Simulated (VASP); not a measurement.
Set up this calculation in VASP 6.6.1, as the native input.

```yaml
Task: single point
Functional: PBE
Potentials_or_basis: VASP PAW PBE potentials, release 64 (Sc_sv, Al, N_h)
Cutoff: 1330 eV
k_mesh: 3 × 3 × 3
Occupations: gaussian, width 0.15 eV
Spin: no spin polarisation
Dipole_correction: no
Further_INCAR_settings: ALGO = Normal; EDIFF = 1e-06; NBANDS = 30
```

The structure of ScAl3N4 lies in POSCAR:

```
ScAl3N4
1.0
    4.9625941151      0.0000000000      0.0000000000
    0.0000000000      4.9625941151      0.0000000000
    0.0000000000      0.0000000000      4.9625941151
Sc Al N
1 3 4
Direct
    0.0000000000      0.0000000000      0.0000000000
    0.0000000000      0.0000000000      0.5000000000
    0.0000000000      0.5000000000      0.0000000000
    0.5000000000      0.0000000000      0.0000000000
    0.7724999585      0.7724999585      0.2275000415
    0.7724999585      0.2275000415      0.7724999585
    0.2275000415      0.7724999585      0.7724999585
    0.2275000415      0.2275000415      0.2275000415
```

The cell was generated, and may not be a known phase.

One way to write it, as run:

INCAR

```
SYSTEM = ScAl3N4
PREC = Accurate
ENCUT = 1330
EDIFF = 1E-6
ISMEAR = 0
SIGMA = 0.15
LREAL = .FALSE.
LASPH = .TRUE.
NELM = 120
ALGO = Normal
ISIF = 2
LWAVE = .FALSE.
LCHARG = .FALSE.
GGA = PE
NBANDS = 30
GGA_COMPAT = .FALSE.
```

KPOINTS

```
Automatic mesh
0
G
  3 3 3
  0 0 0
```

Potentials or basis: VASP PAW PBE potentials, release 64 (Sc_sv, Al, N_h).

The run is started by

```console
$ cat potpaw_PBE.64/Sc_sv/POTCAR potpaw_PBE.64/Al/POTCAR potpaw_PBE.64/N_h/POTCAR > POTCAR
$ mpirun -np 1 vasp_std > vasp.out
```

Results of the run:

```
Pressure               : 0.0 GPa
Largest force          : 0.075 eV/Å
Band gap on the k mesh : 1.70 eV (least direct gap 1.82 eV)
```

Caveat: the k points lie up to 0.42 Å⁻¹ apart; an odd mesh through Γ misses points on the zone boundary, where band edges can lie.

It took 73 s on 1 thread of Intel(R) Xeon(R) Platinum 8259CL CPU @ 2.50GHz (Skylake/Cascade Lake) (shared host), peak memory 0.5 GiB.
